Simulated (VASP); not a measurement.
The system is AlAu3.

```
Al Au
1.0
    -2.64278    2.64278    2.64278
     2.64278   -2.64278    2.64278
     2.64278    2.64278   -2.64278
Al Au
1 3
Direct
  0.00000 0.00000 0.00000
  0.50000 0.50000 0.00000
  0.50000 0.00000 0.50000
  0.00000 0.50000 0.50000
```

```yaml
Program: VASP 6.6.1
Task: relaxation of cell and atoms
Functional: PBE
Potentials_or_basis: VASP PAW PBE potentials, release 64 (Al, Au)
Cutoff: 600 eV
k_mesh: 6 × 6 × 6
Occupations: gaussian, width 0.1 eV
Spin: no spin polarisation
```

At the start: pressure 7.4 GPa; volume 18.46 Å³/atom.

Problem. How do energy, volume and symmetry change on relaxing?

Solution. Over 3 steps the energy falls by 26.1 meV/atom and the volume is 19.68 Å³/atom (+6.6 %); space group Im-3m (No. 229, to 0.05 Å).

The path:
```csv
step,energy change (eV),largest force (eV/Å),pressure (GPa),volume (Å³)
1,0.0000,0.0000,7.41,73.83
2,-0.0329,0.0000,-4.53,83.33
3,-0.1042,0.0000,-0.05,78.71
```

Final structure:
```
CELL_PARAMETERS angstrom
-2.69975 2.69975 2.69975
2.69975 -2.69975 2.69975
2.69975 2.69975 -2.69975
ATOMIC_POSITIONS crystal
Al 0.00000 0.00000 0.00000
Au 0.50000 0.50000 0.00000
Au 0.50000 0.00000 0.50000
Au 0.00000 0.50000 0.50000
```

The PBE cell relaxation behind this (4 atoms in its input) took 57 s (wall time) on one MPI rank of AMD EPYC 9R45 (Zen 5). The command was `mpirun -np 1 vasp_std > vasp.out`. The host was shared with other jobs.
